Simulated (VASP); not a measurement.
# As3Ru: single point with PBE

The system is As3Ru.

```xyz
4
Lattice="4.0909 0.0000 0.0000 0.0000 4.0909 0.0000 0.0000 0.0000 4.0909" Properties=species:S:1:pos:R:3 pbc="T T T"
As    2.0454    2.0454    0.0000
As    2.0454    0.0000    2.0454
As    0.0000    2.0454    2.0454
Ru    0.0000    0.0000    0.0000
```

```yaml
Program: VASP 6.6.1
Task: single point
Functional: PBE
Potentials_or_basis: VASP PAW PBE potentials, release 64 (As, Ru_pv)
Cutoff: 500 eV
k_mesh: 12 × 12 × 12
Occupations: gaussian, width 0.1 eV
Spin: no spin polarisation
Dipole_correction: no
Further_INCAR_settings: ALGO = Normal; EDIFF = 1e-06; NBANDS = 22
```

| Quantity | Value |
| --- | --- |
| Pressure | 0.1 GPa |
| Band gap on the k mesh | zero (an odd number of electrons rules out a gap without spin polarisation) |

Levels at points of the mesh, in eV from the Fermi level:
```csv
k point,band 13,band 14,band 15,band 16,band 17,band 18
"(0.00, 0.00, 0.00)",-0.92,-0.92,0.47,0.75,0.75,0.75
"(0.50, 0.00, 0.00)",-1.31,-0.92,-0.49,0.13,0.13,2.87
"(0.50, 0.50, 0.00)",-1.10,-0.96,-0.78,-0.28,2.42,2.42
"(0.50, 0.50, 0.50)",-0.23,-0.23,-0.23,-0.16,4.70,4.70
```

It took 82 s on 1 thread of Intel Xeon 8481C, with other jobs on the host, peak memory 0.24 GiB.

Caveat: an odd number of electrons without spin polarisation forces a metal; a magnetic or distorted state may lie lower.
